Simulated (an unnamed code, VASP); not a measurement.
**Two plane-wave programs on GaN**

Contents of POSCAR:

```
GaN
1.0
    0.0874749163      2.2464693557      2.2464693557
    2.2464693557      0.0874749163      2.2464693557
    2.2464693557      2.2464693557      0.0874749163
Ga N
1 1
Direct
    0.0032476448      0.0032476448      0.0032476448
    0.2467523552      0.2467523552      0.2467523552
```

The input INCAR.step1:

```
PREC     = Accurate       # precision mode
ENCUT    = 1460           # plane-wave cutoff, eV
ISMEAR   = 0              # smearing method
SIGMA    = 0.01           # smearing width, eV
LREAL    = False          # projectors in reciprocal space
LASPH    = True           # aspherical terms in the spheres
NELM     = 120            # most SCF steps
NBANDS   = 16             # bands
GGA      = PE             # functional
ALGO     = Normal         # electronic algorithm
EDIFF    = 1E-5           # SCF threshold, eV
LWAVE    = True           # write WAVECAR
LCHARG   = False          # write CHGCAR
GGA_COMPAT= False
```

INCAR.step2

```
PREC     = Accurate       # precision mode
ENCUT    = 1460           # plane-wave cutoff, eV
EDIFF    = 1E-6           # SCF threshold, eV
ISMEAR   = 0              # smearing method
SIGMA    = 0.01           # smearing width, eV
LREAL    = False          # projectors in reciprocal space
LASPH    = True           # aspherical terms in the spheres
NELM     = 120            # most SCF steps
ALGO     = Normal         # electronic algorithm
ISIF     = 2              # what is computed and relaxed
LWAVE    = False          # write WAVECAR
LCHARG   = False          # write CHGCAR
METAGGA  = R2SCAN         # meta-GGA
LMIXTAU  = True         
NBANDS   = 16             # bands
ISTART   = 1            
GGA_COMPAT= False
```

KPOINTS

```
regular mesh
0
Gamma
  10 10 10
```

Input for the unnamed code:

```yaml
crystal:
  lattice:
    - [0.0874749163, 2.2464693557, 2.2464693557]
    - [2.2464693557, 0.0874749163, 2.2464693557]
    - [2.2464693557, 2.2464693557, 0.0874749163]
  atoms:
    - { symbol: Ga, position: [0.0032476448, 0.0032476448, 0.0032476448] }
    - { symbol: "N", position: [0.2467523552, 0.2467523552, 0.2467523552] }
kpoints:
  mp_grid: { grid: [10, 10, 10] }
  band_path:
    path:
      - [0.0, 0.0, 0.0]
      - [-0.5, -0.5, 0.0]
      - [-0.375, -0.375, 0.25]
      - [-0.375, 0.0, 0.375]
      - [0.0, 0.0, 0.5]
      - [-0.5, -0.25, 0.25]
    npoints: 1
hamiltonian:
  xc: r2scan
scf:
  occupations: { method: fixed }
  n_extra_bands: 4
output:
  forces: true
  stress: true
  eigenvalues: true
  write_density: true
  write_potential: true
  elf: true
  volumetric_format: npy
```

Change from the starting cell: epitaxial_111 strain -4.0%.

Alike in both runs: task single point; functional r2SCAN; k mesh 10 × 10 × 10; no spin polarisation.

|  | VASP | unnamed code |
| --- | --- | --- |
| version | VASP 6.6.1 | unnamed code |
| potentials or method | VASP PAW PBE potentials, release 64 (Ga_d, N_h) | plane waves, PAW |
| plane-wave cutoff (eV) | 1460 | 500 |
| occupations | gaussian, width 0.01 eV | fixed |
| valence electrons in the cell | 18 | 18 |

|  | VASP | unnamed code | unnamed code less VASP |
| --- | --- | --- | --- |
| gap on the k mesh at the Fermi level (eV) | 2.30 | 2.31 | +0.014 |
| pressure (GPa) | 15.5 | 14.2 | -1.32 |
| traceless stress, the component that is largest in VASP (GPa) | -7.10 | -7.08 | +0.017 |
| rms of the force components (eV/Å) | 0.009 | 0.001 | -0.0079 |

VASP's potentials were made for PBE, not for r2SCAN. Atom by atom the forces differ by 0.008 eV/Å (rms over components).

Cost of the runs:

- unnamed code: 3.2 s of wall time on 2 threads of an AMD EPYC 7R13 (Zen 3), started by `dft run input.yaml --threads 2 --pin off --max-ram 20275MiB --backend cpu --events-out ev --progress --plain --runs-dir out`.

Each run was timed once on a shared host, so it is rough. A time includes anything else that the run computed. The unnamed code was a development build.
